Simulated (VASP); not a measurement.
# SbAs in VASP: notebook

Runs on SbAs. Level: PBE+D3(BJ). Tasks: single point.

Everything below comes from runs of VASP 6.6.1. Logs are shortened: lines on timing, memory, paths and dates and some standing lists are left out, and cuts for length are marked.

**1. The cell of the first run**

The cell holds a slab with vacuum, 4 atoms: a = 3.824 Å, b = 3.824 Å, c = 20.539 Å, α = 90.00°, β = 90.00°, γ = 120.00°.

**2. Single point, PBE+D3(BJ) (layers slid over each other)**

INCAR

```
SYSTEM = SbAs
PREC = Accurate
ENCUT = 400
EDIFF = 1E-6
ISMEAR = 0
SIGMA = 0.05
LREAL = .FALSE.
LASPH = .TRUE.
NELM = 120
ALGO = Normal
ISIF = 2
LWAVE = .FALSE.
LCHARG = .FALSE.
LDIPOL = .TRUE.
IDIPOL = 3
DIPOL = 0.5 0.5 0.396
GGA = PE
IVDW = 12
NBANDS = 18
GGA_COMPAT = .FALSE.
NELMDL = -8
```

KPOINTS

```
Automatic mesh
0
G
  9 9 1
  0 0 0
```

POSCAR

```
SbAs
1.0
    3.8235738405      0.0000000000      0.0000000000
   -1.9117869203      3.3113120791      0.0000000000
    0.0000000000      0.0000000000     20.5389611575
As Sb
2 2
Direct
    0.3333333333      0.6666666667      0.2930761947
    1.0000000000      0.5000000000      0.5730066417
    0.6666666667      0.3333333333      0.2190957939
    0.6666666667      0.8333333333      0.4990262409
```

Potentials or basis: VASP PAW PBE potentials, release 64 (As, Sb).

The run is started by

```sh
cat potpaw_PBE.64/As/POTCAR potpaw_PBE.64/Sb/POTCAR > POTCAR
mpirun -np 1 vasp_std > vasp.out
```

OUTCAR:

```text
SYSTEM = SbAs
   PREC = Accurate
   ENCUT = 400
   EDIFF = 1E-6
   ISMEAR = 0
   LREAL = .FALSE.
   LASPH = .TRUE.
   NELM = 120
   ISIF = 2
   GGA = PE
   IVDW = 12
   NELMDL = -8
 IVDW          = 12

 ion  position               nearest neighbor table
   1  0.333  0.667  0.293-   3 2.68   3 2.68   3 2.68
   2  0.000  0.500  0.573-   4 2.68   4 2.68   4 2.68
   3  0.667  0.333  0.219-   1 2.68   1 2.68   1 2.68
   4  0.667  0.833  0.499-   2 2.68   2 2.68   2 2.68

  LATTYP: Found a hexagonal cell.
 ALAT       =     3.8235738405
 C/A-ratio  =     5.3716658849

  Lattice vectors:

 A1 = (   3.8235738405,   0.0000000000,   0.0000000000)
 A2 = (  -1.9117869203,   3.3113120791,   0.0000000000)
 A3 = (   0.0000000000,   0.0000000000,  20.5389611575)

Analysis of symmetry for initial positions (statically):
=====================================================================
 Subroutine PRICEL returns:
 Original cell was already a primitive cell.

 Routine SETGRP: Setting up the symmetry group for a
 hexagonal supercell.

 Subroutine GETGRP returns: Found  2 space group operations
 (whereof  2 operations were pure point group operations)
 out of a pool of 24 trial point group operations.

The static configuration has the point symmetry C_1h.

Analysis of symmetry for dynamics (positions and initial velocities):
=====================================================================
 Subroutine PRICEL returns:
 Original cell was already a primitive cell.

 Routine SETGRP: Setting up the symmetry group for a
 hexagonal supercell.

 Subroutine GETGRP returns: Found  2 space group operations
 (whereof  2 operations were pure point group operations)
 out of a pool of 24 trial point group operations.

The dynamic configuration has the point symmetry C_1h.

 Subroutine INISYM returns: Found  2 space group operations
 (whereof  2 operations are pure point group operations),
 and found     1 'primitive' translations

----------------------------------------------------------------------------------------

                                     Primitive cell

  volume of cell :     260.0447

  direct lattice vectors                    reciprocal lattice vectors
     3.823573840  0.000000000  0.000000000     0.261535423  0.150997547  0.000000000
    -1.911786920  3.311312079  0.000000000     0.000000000  0.301995093  0.000000000
     0.000000000  0.000000000 20.538961158     0.000000000  0.000000000  0.048687954

  length of vectors
     3.823573840  3.823573841 20.538961158     0.301995093  0.301995093  0.048687954

  position of ions in fractional coordinates (direct lattice)
     0.333333333  0.666666667  0.293076195
     0.000000000  0.500000000  0.573006642
     0.666666667  0.333333333  0.219095794
     0.666666667  0.833333333  0.499026241

  ion indices of the primitive-cell ions
   primitive index   ion index
                 1           1
                 2           2
                 3           3
                 4           4

----------------------------------------------------------------------------------------

 KPOINTS: Automatic mesh

Automatic generation of k-mesh.
 Grid dimensions read from file:
 generate k-points for:    9    9    1

 Generating k-lattice:

  Cartesian coordinates                     Fractional coordinates (reciprocal lattice)
     0.029059491  0.016777505  0.000000000     0.111111111 -0.000000000  0.000000000
     0.000000000  0.033555010  0.000000000     0.000000000  0.111111111  0.000000000
     0.000000000  0.000000000  0.048687954     0.000000000  0.000000000  1.000000000

  Length of vectors
     0.033555010  0.033555010  0.048687954

  Shift w.r.t. Gamma in fractional coordinates (k-lattice)
     0.000000000  0.000000000  0.000000000

 Subroutine IBZKPT returns following result:
 ===========================================

 Found     25 irreducible k-points:

 Following reciprocal coordinates:
            Coordinates               Weight
  0.000000  0.000000  0.000000      1.000000
  0.111111 -0.000000  0.000000      2.000000
  0.000000  0.111111  0.000000      4.000000
  0.222222  0.000000  0.000000      2.000000
  0.000000  0.222222  0.000000      4.000000
  0.333333 -0.000000  0.000000      2.000000
[... 16 lines left out ...]
 -0.222222 -0.444444  0.000000      4.000000
  0.444444  0.333333  0.000000      4.000000
   k-points           NKPTS =     25   k-points in BZ     NKDIM =     25   number of bands    NBANDS=     18
   number of dos      NEDOS =    301   number of ions     NIONS =      4
   total plane-waves  NPLWV = 109760
   dimension x,y,z NGX =    28 NGY =   28 NGZ =  140
   dimension x,y,z NGXF=    56 NGYF=   56 NGZF=  280
   ions per type =               2   2
   NGX,Y,Z   is equivalent  to a cutoff of  12.17, 12.17, 11.33 a.u.
   NGXF,Y,Z  is equivalent  to a cutoff of  24.35, 24.35, 22.66 a.u.
 SYSTEM =  SbAs
   PREC   = accura    normal or accurate (medium, high low for compatibility)
   ISTART =      0    job   : 0-new  1-cont  2-samecut
   ICHARG =      2    charge: 1-file 2-atom 10-const
   ISPIN  =      1    spin polarized calculation?
   LNONCOLLINEAR =      F non collinear calculations
   LSORBIT =      F    spin-orbit coupling
   LASPH  =      T    aspherical Exc in radial PAW
   ENCUT  =  400.0 eV  29.40 Ry    5.42 a.u.   6.24  6.24 33.49*2*pi/ulx,y,z
   NELM   =    120;   NELMIN=  2; NELMDL= -8     # of ELM steps
   EDIFF  = 0.1E-05   stopping-criterion for ELM
   LREAL  =      F    real-space projection
[... 7 lines left out ...]
   TEBEG  =    0.0;   TEEND  =   0.0 temperature during run
   PSTRESS=    0.0 pullay stress
   NELECT =      20.0000    total number of electrons
   NUPDOWN=      -1.0000    fix difference up-down
   EMIN   =  10.00;   EMAX   =-10.00  energy-range for DOS
   EFERMI =   0.00;   METHOD = LEGACY
   ISMEAR =     0;   SIGMA  =   0.05  broadening in eV -4-tet -1-fermi 0-gaus
   EFERMI_NEDOS =   21; number of points for ismear=-14 and -15
   IALGO  =     38    algorithm
   IMIX   =      4    mixing-type and parameters
     AMIX     =   0.40;   BMIX     =  1.00
     AMIX_MAG =   1.60;   BMIX_MAG =  1.00
  volume/ion in A,a.u.               =      65.01       438.72
  Fermi-wavevector in a.u.,A,eV,Ry     =   0.696202  1.315632  6.594712  0.484698
  Thomas-Fermi vector in A             =   1.779187
   LORBIT       =      0    0 simple, 1 ext, 2 COOP (PROOUT), +10 PAW based schemes
   GGA     = PE    functional components
   LHFCALC =     F    Hartree Fock is set to
   AEXX    =    0.0000 exact exchange contribution
   IVDW    =    12    specifies the selected vdW correction
   LEPSILON=     F    determine dielectric tensor
   LRPA    =     F    only Hartree local field effects (RPA)
 non-spin polarized calculation
 Gauss-broadening in eV      SIGMA  =   0.05
  energy-cutoff  :      400.00
  volume of cell :      260.04
 maximum number of plane-waves:      4734
 NGX is ok and might be reduce to    28
   NGX = 13   NGY = 13   NGZ = 67

 number of electron      19.9999999 magnetization

 dipolmoment           0.000000      0.000000      0.041216 electrons x Angstroem

 Free energy of the ion-electron system (eV)
  ---------------------------------------------------
  ext. energy  EPLUGINS =         0.00000000
  ---------------------------------------------------
  free energy    TOTEN  =       -17.42386195 eV

  energy without entropy =      -17.42386195  energy(sigma->0) =      -17.42386195

 E-fermi :  -0.4317     XC(G=0):  -4.7975

 val. band max:       -0.6680748093   @ k =   0.0000   0.0000   0.0000
 cond. band min:       0.3837581740   @ k =   0.3333  -0.0000   0.0000
 fundamental gap:      1.0518329833
 Fermi energy:        -0.4317140484

 k-point     1 :       0.0000    0.0000    0.0000
  band No.  band energies     occupation
      1     -13.4355      2.00000
      2     -13.1789      2.00000
      3      -7.7511      2.00000
      4      -7.4317      2.00000
      5      -1.8735      2.00000
      6      -1.0599      2.00000
[... 10 lines left out ...]
     17       3.5736      0.00000
     18       4.2485      0.00000

 k-point     2 :       0.1111   -0.0000    0.0000
  band No.  band energies     occupation
      1     -13.2893      2.00000
      2     -13.0326      2.00000
      3      -7.7245      2.00000
      4      -7.4137      2.00000
      5      -2.1504      2.00000
      6      -1.9217      2.00000
[... 10 lines left out ...]
     17       3.7773      0.00000
     18       4.4269      0.00000

 k-point     3 :       0.0000    0.1111    0.0000
  band No.  band energies     occupation
      1     -13.2893      2.00000
      2     -13.0327      2.00000
      3      -7.7248      2.00000
      4      -7.4133      2.00000
      5      -2.1490      2.00000
      6      -1.9224      2.00000
[... 10 lines left out ...]
     17       3.7782      0.00000
     18       4.4254      0.00000

 k-point     4 :       0.2222    0.0000    0.0000
  band No.  band energies     occupation
      1     -12.8619      2.00000
      2     -12.6050      2.00000
      3      -7.7713      2.00000
      4      -7.4874      2.00000
      5      -3.6199      2.00000
      6      -3.3344      2.00000
[... 375 lines left out ...]
      4      -8.9027      2.00000
      5      -4.5727      2.00000
      6      -4.3146      2.00000
[... 10 lines left out ...]
     17       5.7091      0.00000
     18       6.0816      0.00000

 k-point    23 :      -0.2222   -0.4444    0.0000
  band No.  band energies     occupation
      1     -11.1778      2.00000
      2     -10.9192      2.00000
      3      -9.1556      2.00000
      4      -8.9019      2.00000
      5      -4.5715      2.00000
      6      -4.3153      2.00000
[... 10 lines left out ...]
     17       5.6260      0.00000
     18       6.0381      0.00000

 k-point    24 :       0.4444    0.3333    0.0000
  band No.  band energies     occupation
      1     -11.1778      2.00000
      2     -10.9192      2.00000
      3      -9.1555      2.00000
      4      -8.9021      2.00000
      5      -4.5718      2.00000
      6      -4.3153      2.00000
[... 10 lines left out ...]
     17       5.6195      0.00000
     18       6.1037      0.00000

 [... further k-points ...]

------------------------ aborting loop because EDIFF is reached ----------------------------------------

 vacuum level on the upper side and lower side of the slab       (xc-potential included)         0.169        -0.387

 Edisp (eV)   -1.05028

 E8    (eV) :    -0.4824

  FORCE on cell =-STRESS in cart. coord.  units (eV):
  Direction    XX          YY          ZZ          XY          YZ          ZX
  --------------------------------------------------------------------------------------
  -------------------------------------------------------------------------------------
  Total       0.01212     0.00031    -0.19550     0.01022     0.03456     0.05986
  in kB       0.07467     0.00192    -1.20453     0.06300     0.21293     0.36881
  external pressure =       -0.38 kB  Pullay stress =        0.00 kB

 VOLUME and BASIS-vectors are now :
 -----------------------------------------------------------------------------
  energy-cutoff  :      400.00
  volume of cell :      260.04
      direct lattice vectors                 reciprocal lattice vectors
     3.823573840  0.000000000  0.000000000     0.261535423  0.150997547  0.000000000
    -1.911786920  3.311312079  0.000000000     0.000000000  0.301995093  0.000000000
     0.000000000  0.000000000 20.538961158     0.000000000  0.000000000  0.048687954

 POSITION                                       TOTAL-FORCE (eV/Angst)
 -----------------------------------------------------------------------------------
     -0.00000      2.20754      6.01948        -0.004875     -0.002815      0.151499
     -0.95589      1.65566     11.76896         0.002979      0.001720      0.072760
      1.91179      1.10377      4.50000        -0.005964     -0.003443     -0.063470
      0.95589      2.75943     10.24948         0.007860      0.004538     -0.160790
 -----------------------------------------------------------------------------------
    total drift:                                0.000061      0.000035     -0.001082

  FREE ENERGIE OF THE ION-ELECTRON SYSTEM (eV)
  ---------------------------------------------------
  free  energy   TOTEN  =       -18.4741383931 eV

  energy  without entropy=      -18.4741383931  energy(sigma->0) =      -18.47413839

 vacuum level on the upper side and lower side of the slab         4.494         3.897
```

It took 3.8 min on 1 thread of Intel Xeon (Emerald Rapids), shared host; peak memory 0.35 GiB.

What came out:

- Free energy: -18.4741 eV
- Largest force: 0.161 eV/Å
- Band gap on the k mesh: 1.05 eV (least direct gap 1.51 eV)
- Dispersion energy per atom: -0.263 eV

Forces on the atoms (eV/Å):
```
As  -0.005 -0.003  0.151
As   0.003  0.002  0.073
Sb  -0.006 -0.003 -0.063
Sb   0.008  0.005 -0.161
```

Caveat: the cell differs from its parent crystal (layers slid over each other); spin-orbit coupling is left out, which moves the levels of the heavy elements.

**3. Single point, PBE+D3(BJ) (layers slid over each other)**

INCAR

```
SYSTEM = SbAs
  ALGO = Normal
  DIPOL = 0.5 0.5 0.396
  EDIFF = 1E-6
  ENCUT = 400
  GGA = PE
  GGA_COMPAT = .FALSE.
  IDIPOL = 3
  ISIF = 2
  ISMEAR = 0
  IVDW = 12
  LASPH = .TRUE.
  LCHARG = .FALSE.
  LDIPOL = .TRUE.
  LREAL = .FALSE.
  LWAVE = .FALSE.
  NBANDS = 18
  NELM = 120
  NELMDL = -8
  PREC = Accurate
  SIGMA = 0.05
```

KPOINTS

```
k-points
0
G
  9 9 1
  0 0 0
```

POSCAR

```
SbAs
1.0
    3.8235738405      0.0000000000      0.0000000000
   -1.9117869203      3.3113120791      0.0000000000
    0.0000000000      0.0000000000     20.5389611575
As Sb
2 2
Direct
    0.3333333333      0.6666666667      0.2930761947
    0.6666666667      0.8333333333      0.5730066417
    0.6666666667      0.3333333333      0.2190957939
    0.3333333333      1.1666666667      0.4990262409
```

Potentials or basis: VASP PAW PBE potentials, release 64 (As, Sb).

The run is started by

```sh
cat potpaw_PBE.64/As/POTCAR potpaw_PBE.64/Sb/POTCAR > POTCAR
mpirun -np 1 vasp_std > vasp.out
```

OUTCAR:

```text
SYSTEM = SbAs
   EDIFF = 1E-6
   ENCUT = 400
   GGA = PE
   ISIF = 2
   ISMEAR = 0
   IVDW = 12
   LASPH = .TRUE.
   LREAL = .FALSE.
   NELM = 120
   NELMDL = -8
   PREC = Accurate
 IVDW          = 12

 ion  position               nearest neighbor table
   1  0.333  0.667  0.293-   3 2.68   3 2.68   3 2.68
   2  0.667  0.833  0.573-   4 2.68   4 2.68   4 2.68
   3  0.667  0.333  0.219-   1 2.68   1 2.68   1 2.68
   4  0.333  0.167  0.499-   2 2.68   2 2.68   2 2.68

[... 712 lines left out ...]
  Direction    XX          YY          ZZ          XY          YZ          ZX
  --------------------------------------------------------------------------------------
  -------------------------------------------------------------------------------------
  Total      -0.01317     0.01194    -0.28643    -0.02175     0.00185     0.00321
  in kB      -0.08111     0.07359    -1.76475    -0.13397     0.01142     0.01977
  external pressure =       -0.59 kB  Pullay stress =        0.00 kB

 VOLUME and BASIS-vectors are now :
 -----------------------------------------------------------------------------
  energy-cutoff  :      400.00
  volume of cell :      260.04
      direct lattice vectors                 reciprocal lattice vectors
     3.823573840  0.000000000  0.000000000     0.261535423  0.150997547  0.000000000
    -1.911786920  3.311312079  0.000000000     0.000000000  0.301995093  0.000000000
     0.000000000  0.000000000 20.538961158     0.000000000  0.000000000  0.048687954

 POSITION                                       TOTAL-FORCE (eV/Angst)
 -----------------------------------------------------------------------------------
     -0.00000      2.20754      6.01948        -0.001559     -0.000900      0.162909
      0.95589      2.75943     11.76896         0.000944      0.000545      0.067916
      1.91179      1.10377      4.50000         0.000791      0.000457     -0.057236
      0.95589      0.55189     10.24948        -0.000176     -0.000102     -0.173588
 -----------------------------------------------------------------------------------
    total drift:                               -0.000002     -0.000001     -0.001202

  FREE ENERGIE OF THE ION-ELECTRON SYSTEM (eV)
  ---------------------------------------------------
  free  energy   TOTEN  =       -18.4801733131 eV

  energy  without entropy=      -18.4801733131  energy(sigma->0) =      -18.48017331

 vacuum level on the upper side and lower side of the slab         4.493         3.888
```

It took 4.7 min on 1 thread of Intel Xeon 8481C, shared host; peak memory 0.35 GiB.

What came out:

| Quantity | Value |
| --- | --- |
| Free energy | -18.4802 eV |
| Largest force | 0.174 eV/Å |
| Band gap on the k mesh | 1.04 eV (least direct gap 1.50 eV) |
| Dispersion energy per atom | -0.263 eV |

Forces on the atoms (eV/Å):
```
As  -0.002 -0.001  0.163
As   0.001  0.001  0.068
Sb   0.001  0.000 -0.057
Sb   0.000  0.000 -0.174
```

Caveat: the cell differs from its parent crystal (layers slid over each other); spin-orbit coupling is left out, which moves the levels of the heavy elements.
